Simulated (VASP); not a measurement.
# TiB2 (AlB2 type) (P6/mmm) in VASP: a series of runs

Runs on TiB2 (AlB2 type). Level: LDA. Tasks: relaxation of shape and atoms at fixed volume, relaxation of cell and atoms.

Everything below comes from runs of VASP 6.6.1. Logs are shortened: lines on timing, memory, paths and dates and some standing lists are left out, and cuts for length are marked.

## (1) The cell of the first run

It takes space group P6/mmm (No. 191, hexagonal). Conventional cell: a = 2.933 Å, b = 2.933 Å, c = 3.095 Å, α = 90.00°, β = 90.00°, γ = 120.00°. Within 3.1 Å of Ti (site symmetry 6/mmm) lie 12 B at 2.29 Å and 8 Ti at 2.93 to 3.10 Å. Within 2.3 Å of B (site symmetry -6m2) lie 3 B at 1.69 Å and 6 Ti at 2.29 Å.

## (2) Relaxation of shape and atoms at fixed volume, LDA

Contents of INCAR:

```
SYSTEM = TiB2
PREC     = Accurate       ! precision mode
ENCUT    = 600            ! plane-wave cutoff, eV
EDIFF    = 1E-6           ! SCF threshold, eV
ISMEAR   = -1             ! smearing method
SIGMA    = 0.1            ! smearing width, eV
LREAL    = .False.        ! projectors in reciprocal space
LASPH    = .True.         ! aspherical terms in the spheres
NELM     = 60             ! most SCF steps
ALGO     = Normal         ! electronic algorithm
ISIF     = 4              ! what is computed and relaxed
LWAVE    = .False.        ! write WAVECAR
LCHARG   = .False.        ! write CHGCAR
GGA      = CA             ! functional
IBRION   = 2              ! ionic algorithm
NSW      = 50             ! ionic steps
EDIFFG   = -0.005         ! ionic threshold
```

Contents of KPOINTS:

```
regular mesh
0
Gamma
  11 11 9
  0 0 0
```

Contents of POSCAR:

```
TiB2
1.0
    2.9329162653      0.0000000000      0.0000000000
   -1.4664581326      2.5399799929      0.0000000000
    0.0000000000      0.0000000000      3.0951048064
Ti B
1 2
Direct
    0.0000000000      0.0000000000      0.0000000000
    0.3333333333      0.6666666667      0.5000000000
    0.6666666667      0.3333333333      0.5000000000
```

Potentials or basis: VASP PAW LDA potentials, release 64 (Ti_sv, B).

Command:

```console
cat potpaw_LDA.64/Ti_sv/POTCAR potpaw_LDA.64/B/POTCAR > POTCAR
mpirun -np 1 vasp_std > vasp.out
```

OUTCAR:

```text
SYSTEM = TiB2
   PREC = Accurate
   ENCUT = 600
   EDIFF = 1E-6
   ISMEAR = -1
   LREAL = .False.
   LASPH = .True.
   NELM = 60
   ISIF = 4
   GGA = CA
   IBRION = 2
   NSW = 50
   EDIFFG = -0.005

 ion  position               nearest neighbor table
   1  0.000  0.000  0.000-   2 2.29   3 2.29   2 2.29   3 2.29   2 2.29   2 2.29   3 2.29   3 2.29
                             3 2.29   3 2.29   2 2.29   2 2.29
   2  0.333  0.667  0.500-   3 1.69   3 1.69   3 1.69   1 2.29   1 2.29   1 2.29   1 2.29   1 2.29
                             1 2.29
   3  0.667  0.333  0.500-   2 1.69   2 1.69   2 1.69   1 2.29   1 2.29   1 2.29   1 2.29   1 2.29
                             1 2.29

  LATTYP: Found a hexagonal cell.
 ALAT       =     2.9329162653
 C/A-ratio  =     1.0552994107

  Lattice vectors:

 A1 = (   2.9329162653,   0.0000000000,   0.0000000000)
 A2 = (  -1.4664581326,   2.5399799929,   0.0000000000)
 A3 = (   0.0000000000,   0.0000000000,   3.0951048064)

Analysis of symmetry for initial positions (statically):
=====================================================================
 Subroutine PRICEL returns:
 Original cell was already a primitive cell.

 Routine SETGRP: Setting up the symmetry group for a
 hexagonal supercell.

 Subroutine GETGRP returns: Found 24 space group operations
 (whereof 24 operations were pure point group operations)
 out of a pool of 24 trial point group operations.

The static configuration has the point symmetry D_6h.

Analysis of symmetry for dynamics (positions and initial velocities):
=====================================================================
 Subroutine PRICEL returns:
 Original cell was already a primitive cell.

 Routine SETGRP: Setting up the symmetry group for a
 hexagonal supercell.

 Subroutine GETGRP returns: Found 24 space group operations
 (whereof 24 operations were pure point group operations)
 out of a pool of 24 trial point group operations.

The dynamic configuration has the point symmetry D_6h.

 Subroutine INISYM returns: Found 24 space group operations
 (whereof 24 operations are pure point group operations),
 and found     1 'primitive' translations

----------------------------------------------------------------------------------------

                                     Primitive cell

  volume of cell :      23.0571

  direct lattice vectors                    reciprocal lattice vectors
     2.932916265  0.000000000  0.000000000     0.340957569  0.196851944  0.000000000
    -1.466458133  2.539979993  0.000000000     0.000000000  0.393703889  0.000000000
     0.000000000  0.000000000  3.095104806     0.000000000  0.000000000  0.323090836

  length of vectors
     2.932916265  2.932916265  3.095104806     0.393703889  0.393703889  0.323090836

  position of ions in fractional coordinates (direct lattice)
     0.000000000  0.000000000  0.000000000
     0.333333333  0.666666667  0.500000000
     0.666666667  0.333333333  0.500000000

  ion indices of the primitive-cell ions
   primitive index   ion index
                 1           1
                 2           2
                 3           3

----------------------------------------------------------------------------------------

 KPOINTS: regular mesh

Automatic generation of k-mesh.
 Grid dimensions read from file:
 generate k-points for:   11   11    9

 Generating k-lattice:

  Cartesian coordinates                     Fractional coordinates (reciprocal lattice)
     0.030996143  0.017895631  0.000000000     0.090909091 -0.000000000  0.000000000
     0.000000000  0.035791263  0.000000000     0.000000000  0.090909091  0.000000000
     0.000000000  0.000000000  0.035898982     0.000000000  0.000000000  0.111111111

  Length of vectors
     0.035791263  0.035791263  0.035898982

  Shift w.r.t. Gamma in fractional coordinates (k-lattice)
     0.000000000  0.000000000  0.000000000

 Subroutine IBZKPT returns following result:
 ===========================================

 Found     80 irreducible k-points:

 Following reciprocal coordinates:
            Coordinates               Weight
  0.000000  0.000000  0.000000      1.000000
  0.090909  0.000000  0.000000      6.000000
  0.181818 -0.000000  0.000000      6.000000
  0.272727  0.000000  0.000000      6.000000
  0.363636  0.000000  0.000000      6.000000
  0.454545  0.000000  0.000000      6.000000
[... 16 lines left out ...]
  0.090909  0.090909  0.111111     12.000000
  0.181818  0.090909  0.111111     24.000000
 [... further k-points ...]
   k-points           NKPTS =     80   k-points in BZ     NKDIM =     80   number of bands    NBANDS=     13
   number of dos      NEDOS =    301   number of ions     NIONS =      3
   total plane-waves  NPLWV =  16128
   dimension x,y,z NGX =    24 NGY =   24 NGZ =   28
   dimension x,y,z NGXF=    48 NGYF=   48 NGZF=   56
   ions per type =               1   2
   NGX,Y,Z   is equivalent  to a cutoff of  13.60, 13.60, 15.04 a.u.
   NGXF,Y,Z  is equivalent  to a cutoff of  27.21, 27.21, 30.08 a.u.
 SYSTEM =  TiB2
   PREC   = accura    normal or accurate (medium, high low for compatibility)
   ISTART =      0    job   : 0-new  1-cont  2-samecut
   ICHARG =      2    charge: 1-file 2-atom 10-const
   ISPIN  =      1    spin polarized calculation?
   LNONCOLLINEAR =      F non collinear calculations
   LSORBIT =      F    spin-orbit coupling
   LASPH  =      T    aspherical Exc in radial PAW
   ENCUT  =  600.0 eV  44.10 Ry    6.64 a.u.   5.86  5.86  6.18*2*pi/ulx,y,z
   NELM   =     60;   NELMIN=  2; NELMDL= -5     # of ELM steps
   EDIFF  = 0.1E-05   stopping-criterion for ELM
   LREAL  =      F    real-space projection
   EDIFFG = -.5E-02   stopping-criterion for IOM
   NSW    =     50    number of steps for IOM
   IBRION =      2    ionic relax: 0-MD 1-quasi-New 2-CG
   NFREE  =      1    steps in history (QN), initial steepest desc. (CG)
   ISIF   =      4    stress and relaxation
   ISYM   =      2    0-nonsym 1-usesym 2-fastsym
   POTIM  = 0.5000    time-step for ionic-motion
   TEBEG  =    0.0;   TEEND  =   0.0 temperature during run
   PSTRESS=    0.0 pullay stress
   NELECT =      18.0000    total number of electrons
   NUPDOWN=      -1.0000    fix difference up-down
   EMIN   =  10.00;   EMAX   =-10.00  energy-range for DOS
   EFERMI =   0.00;   METHOD = LEGACY
   ISMEAR =    -1;   SIGMA  =   0.10  broadening in eV -4-tet -1-fermi 0-gaus
   EFERMI_NEDOS =   21; number of points for ismear=-14 and -15
   IALGO  =     38    algorithm
   IMIX   =      4    mixing-type and parameters
     AMIX     =   0.40;   BMIX     =  1.00
     AMIX_MAG =   1.60;   BMIX_MAG =  1.00
  volume/ion in A,a.u.               =       7.69        51.87
  Fermi-wavevector in a.u.,A,eV,Ry     =   1.507407  2.848586 30.916195  2.272276
  Thomas-Fermi vector in A             =   2.617997
   LORBIT       =      0    0 simple, 1 ext, 2 COOP (PROOUT), +10 PAW based schemes
   GGA     = CA    functional components
   LHFCALC =     F    Hartree Fock is set to
   AEXX    =    0.0000 exact exchange contribution
   IVDW    =     0    specifies the selected vdW correction
   LEPSILON=     F    determine dielectric tensor
   LRPA    =     F    only Hartree local field effects (RPA)
 conjugate gradient relaxation of ions
 non-spin polarized calculation
  energy-cutoff  :      600.00
  volume of cell :       23.06
 maximum number of plane-waves:       782
 NGX is ok and might be reduce to    24
   NGX = 11   NGY = 11   NGZ = 13

--------------------------------------- Ionic step        1  -------------------------------------------

 number of electron      17.9999998 magnetization

 Free energy of the ion-electron system (eV)
  ---------------------------------------------------
  ext. energy  EPLUGINS =         0.00000000
  ---------------------------------------------------
  free energy    TOTEN  =       -26.83599643 eV

  energy without entropy =      -26.82556499  energy(sigma->0) =      -26.83078071

------------------------ aborting loop because EDIFF is reached ----------------------------------------

  FORCE on cell =-STRESS in cart. coord.  units (eV):
  Direction    XX          YY          ZZ          XY          YZ          ZX
  --------------------------------------------------------------------------------------
  -------------------------------------------------------------------------------------
  Total        3.0906933      3.0906933      2.5648845      0.0000000     -0.0000000      0.0000000
  in kB      214.7638440    214.7638440    178.2268263      0.0000000     -0.0000000      0.0000000
  external PRESSURE =     202.5848381 kB  Pullay stress =       0.0000000 kB
[... 59 lines left out ...]
  energy  without entropy=      -26.8266605430  energy(sigma->0) =      -26.83196712

--------------------------------------- Ionic step        3  -------------------------------------------

 number of electron      17.9999999 magnetization

 Free energy of the ion-electron system (eV)
  ---------------------------------------------------
  ext. energy  EPLUGINS =         0.00000000
  ---------------------------------------------------
  free energy    TOTEN  =       -26.83729782 eV

  energy without entropy =      -26.82671111  energy(sigma->0) =      -26.83200447

 E-fermi :  11.1065     XC(G=0): -13.4762

 val. band max:       11.0943580089   @ k =   0.0909   0.0000   0.3333
 cond. band min:      11.1206369513   @ k =   0.1818   0.1818   0.1111
 fundamental gap:      0.0262789425
 Fermi energy:        11.1064544532

 k-point     1 :       0.0000    0.0000    0.0000
  band No.  band energies     occupation
      1     -44.8154      2.00000
      2     -21.5650      2.00000
      3     -21.1920      2.00000
      4     -21.1920      2.00000
      5      -2.6800      2.00000
      6       8.2000      2.00000
      7       8.2000      2.00000
      8       8.8048      2.00000
      9       9.0861      2.00000
     10      13.3625      0.00000
     11      13.3625      0.00000
     12      15.4306      0.00000
     13      15.4306      0.00000
[... 353 lines left out ...]
 k-point    24 :       0.1818    0.0909    0.1111
  band No.  band energies     occupation
      1     -44.7715      2.00000
      2     -21.5558      2.00000
      3     -21.4586      2.00000
      4     -21.2621      2.00000
      5      -1.3782      2.00000
      6       5.9919      2.00000
      7       7.4646      2.00000
      8       7.7252      2.00000
      9       9.9592      1.99998
     10      12.0006      0.00026
     11      13.8248      0.00000
     12      14.3110      0.00000
     13      15.3600      0.00000

 [... further k-points ...]
[... 5 lines left out ...]
  --------------------------------------------------------------------------------------
  -------------------------------------------------------------------------------------
  Total        2.8662026      2.8662026      2.8684758      0.0000000     -0.0000000     -0.0000000
  in kB      199.1645973    199.1645973    199.3225588      0.0000000     -0.0000000     -0.0000000
  external PRESSURE =     199.2172511 kB  Pullay stress =       0.0000000 kB
[... 18 lines left out ...]
  FREE ENERGIE OF THE ION-ELECTRON SYSTEM (eV)
  ---------------------------------------------------
  free  energy   TOTEN  =       -26.8372978241 eV

  energy  without entropy=      -26.8267111106  energy(sigma->0) =      -26.83200447

 reached required accuracy - stopping structural energy minimisation
```

Wall time 53 s (1 thread of Intel Xeon 8259CL, shared host); peak memory 0.15 GiB.

What came out:

* Free energy: -26.8373 eV
* Energy gained by relaxing: 0.4 meV/atom
* Ionic steps: 3
* Pressure after relaxing: 19.9 GPa
* Band gap on the k mesh: zero (bands 9 and 10 overlap by 0.59 eV)

The path:
```
step  energy change (eV)  largest force (eV/Å)  pressure (GPa)  volume (Å³)
   1              0.0000                0.0000           20.26        23.06
   2             -0.0013                0.0000           19.91        23.06
   3             -0.0013                0.0000           19.92        23.06
```

Final structure:
```cif
data_structure
_symmetry_space_group_name_H-M 'P 1'
_symmetry_Int_Tables_number 1
_cell_length_a 2.9402
_cell_length_b 2.9402
_cell_length_c 3.0797
_cell_angle_alpha 90.000
_cell_angle_beta 90.000
_cell_angle_gamma 120.000
_cell_volume 23.06
loop_
_atom_site_label
_atom_site_type_symbol
_atom_site_fract_x
_atom_site_fract_y
_atom_site_fract_z
_atom_site_occupancy
Ti1 Ti 0.00000 0.00000 0.00000 1
B1 B 0.33333 0.66667 0.50000 1
B2 B 0.66667 0.33333 0.50000 1
```

## (3) Relaxation of cell and atoms, LDA

This run uses another cell than the first one, of 10.00 Å³/atom.

Contents of INCAR:

```
SYSTEM = TiB2
PREC     = Accurate       ! precision mode
ENCUT    = 600            ! plane-wave cutoff, eV
EDIFF    = 1E-6           ! SCF threshold, eV
ISMEAR   = -1             ! smearing method
SIGMA    = 0.1            ! smearing width, eV
LREAL    = .FALSE.        ! projectors in reciprocal space
LASPH    = .TRUE.         ! aspherical terms in the spheres
NELM     = 100            ! most SCF steps
ALGO     = Normal         ! electronic algorithm
ISIF     = 3              ! what is computed and relaxed
LWAVE    = .FALSE.        ! write WAVECAR
LCHARG   = .FALSE.        ! write CHGCAR
GGA      = CA             ! functional
IBRION   = 2              ! ionic algorithm
NSW      = 60             ! ionic steps
EDIFFG   = -0.005         ! ionic threshold
```

Contents of KPOINTS:

```
regular mesh
0
G
  11 11 9
  0 0 0
```

Contents of POSCAR:

```
TiB2
1.0
    3.1579068305      0.0000000000      0.0000000000
   -1.5789534152      2.7348275380      0.0000000000
    0.0000000000      0.0000000000      3.4736975135
Ti B
1 2
Direct
    0.0000000000      0.0000000000      0.0000000000
    0.3333333333      0.6666666667      0.5000000000
    0.6666666667      0.3333333333      0.5000000000
```

Potentials or basis: VASP PAW LDA potentials, release 64 (Ti_sv, B).

Command:

```console
cat potpaw_LDA.64/Ti_sv/POTCAR potpaw_LDA.64/B/POTCAR > POTCAR
mpirun -np 1 vasp_std > vasp.out
```

OUTCAR:

```text
SYSTEM = TiB2
   PREC = Accurate
   ENCUT = 600
   EDIFF = 1E-6
   ISMEAR = -1
   LREAL = .FALSE.
   LASPH = .TRUE.
   NELM = 100
   ISIF = 3
   GGA = CA
   IBRION = 2
   NSW = 60
   EDIFFG = -0.005

 ion  position               nearest neighbor table
   1  0.000  0.000  0.000-   2 2.52   3 2.52   2 2.52   3 2.52   2 2.52   2 2.52   3 2.52   3 2.52
                             3 2.52   3 2.52   2 2.52   2 2.52
   2  0.333  0.667  0.500-   3 1.82   3 1.82   3 1.82   1 2.52   1 2.52   1 2.52   1 2.52   1 2.52
                             1 2.52
   3  0.667  0.333  0.500-   2 1.82   2 1.82   2 1.82   1 2.52   1 2.52   1 2.52   1 2.52   1 2.52
                             1 2.52

  LATTYP: Found a hexagonal cell.
 ALAT       =     3.1579068305
 C/A-ratio  =     1.1000000000

  Lattice vectors:

 A1 = (   3.1579068305,   0.0000000000,   0.0000000000)
 A2 = (  -1.5789534152,   2.7348275380,   0.0000000000)
 A3 = (   0.0000000000,   0.0000000000,   3.4736975135)
[... 196 lines left out ...]
      8       6.1659      2.00000
      9       6.3893      2.00000
     10       9.6933      0.00000
     11       9.6933      0.00000
     12      11.0564      0.00000
     13      11.0564      0.00000
[... 626 lines left out ...]
--------------------------------------- Ionic step        8  -------------------------------------------

 number of electron      18.0000002 magnetization

 Free energy of the ion-electron system (eV)
  ---------------------------------------------------
  ext. energy  EPLUGINS =         0.00000000
  ---------------------------------------------------
  free energy    TOTEN  =       -26.93150355 eV

  energy without entropy =      -26.91995571  energy(sigma->0) =      -26.92572963

 E-fermi :  10.3654     XC(G=0): -13.1609

 val. band max:       10.1970582870   @ k =   0.0000   0.0000   0.4444
 cond. band min:      10.3675093388   @ k =   0.0909  -0.0000   0.3333
 fundamental gap:      0.1704510518
 Fermi energy:        10.3654320863

 k-point     1 :       0.0000    0.0000    0.0000
  band No.  band energies     occupation
      1     -45.7239      2.00000
      2     -22.4683      2.00000
      3     -22.1307      2.00000
      4     -22.1307      2.00000
      5      -3.1055      2.00000
      6       7.6580      2.00000
      7       7.6580      2.00000
      8       8.2083      2.00000
      9       8.2470      2.00000
     10      12.4103      0.00000
     11      12.4103      0.00000
     12      14.3058      0.00000
     13      14.3058      0.00000
[... 398 lines left out ...]
  FREE ENERGIE OF THE ION-ELECTRON SYSTEM (eV)
  ---------------------------------------------------
  free  energy   TOTEN  =       -26.9315035536 eV

  energy  without entropy=      -26.9199557085  energy(sigma->0) =      -26.92572963

 reached required accuracy - stopping structural energy minimisation
```

OSZICAR:

```text
N       E                     dE             d eps       ncg     rms          rms(c)
DAV:   1     0.133925715709E+03    0.13393E+03   -0.10156E+04  2080   0.169E+03
DAV:   2    -0.201323509039E+02   -0.15406E+03   -0.15010E+03  2125   0.405E+02
[... 77 lines left out ...]
DAV:   1    -0.269317625723E+02   -0.28908E-03   -0.55367E-03  2255   0.116E+00    0.154E-01
DAV:   2    -0.269315233755E+02    0.23920E-03   -0.14663E-03  2725   0.562E-01    0.302E-02
DAV:   3    -0.269314975870E+02    0.25789E-04   -0.10721E-04  2569   0.125E-01    0.115E-02
DAV:   4    -0.269314993368E+02   -0.17498E-05   -0.35238E-05  2655   0.449E-02    0.761E-03
DAV:   5    -0.269315032203E+02   -0.38835E-05   -0.61155E-06  2655   0.182E-02    0.177E-03
DAV:   6    -0.269315035536E+02   -0.33333E-06   -0.15588E-06  1629   0.753E-03
   8 F= -.26931504E+02 E0= -.26925730E+02  d E =-.409362E-04
```

CONTCAR:

```text
TiB2
   1.00000000000000
     2.9958886709993129   -0.0000000000030839    0.0000000000000000
    -1.4979443354548927    2.5945156959991365   -0.0000000000000000
     0.0000000000000000    0.0000000000000000    3.1622328335137024
  Ti              B
     1     2
Direct
     0.0000000000000000    1.0000000000000000    0.0000000000000000
     0.3333333332999970    0.6666666667000030    0.5000000000000000
     0.6666666667000030    0.3333333332999970    0.5000000000000000

  0.00000000E+00  0.00000000E+00  0.00000000E+00
  0.00000000E+00  0.00000000E+00  0.00000000E+00
  0.00000000E+00  0.00000000E+00  0.00000000E+00
```

Wall time 3.9 min (1 thread of Intel Xeon 8259CL, shared host); peak memory 0.18 GiB.

What came out:

```yaml
Free_energy: -26.9315 eV
Relaxed_volume: 8.19 Å³/atom
Relaxed_cell: a = 2.996 Å, b = 2.996 Å, c = 3.162 Å, α = 90.00°, β = 90.00°, γ = 120.00°
Space_group_after_relaxing_to_0.1_Å: P6/mmm (No. 191)
Energy_gained_by_relaxing: 247.8 meV/atom
Ionic_steps: 8
Pressure_after_relaxing: 0.0 GPa
Band_gap_on_the_k_mesh: zero (bands 9 and 10 overlap by 0.51 eV)
```

Step by step:
| step | energy change (eV) | largest force (eV/Å) | pressure (GPa) | volume (Å³) |
| --- | --- | --- | --- | --- |
| 1 | 0.0000 | 0.0000 | -36.75 | 30.00 |
| 2 | -0.1476 | 0.0000 | 58.58 | 21.10 |
| 3 | -0.7169 | 0.0000 | -0.86 | 24.78 |
| 4 | -0.7173 | 0.0000 | 0.20 | 24.69 |
| 5 | -0.7435 | 0.0000 | 0.34 | 24.55 |
| 6 | -0.7435 | 0.0000 | 0.37 | 24.55 |
| 7 | -0.7435 | 0.0000 | -0.35 | 24.61 |
| 8 | -0.7435 | 0.0000 | -0.04 | 24.58 |

Final structure:
```
Ti B
1.0
     2.99589    0.00000    0.00000
    -1.49794    2.59452    0.00000
     0.00000    0.00000    3.16223
Ti B
1 2
Direct
  0.00000 0.00000 0.00000
  0.33333 0.66667 0.50000
  0.66667 0.33333 0.50000
```

Levels at points of the mesh, in eV from the Fermi level:
```tsv
k point	band 5	band 6	band 7	band 8	band 9	band 10	band 11	band 12	band 13
(0.00, 0.00, 0.00)	-13.47	-2.71	-2.71	-2.16	-2.12	2.04	2.04	3.94	3.94
```

Caveat: the volume moved by over 15 % at a fixed basis, so the end points are rough.
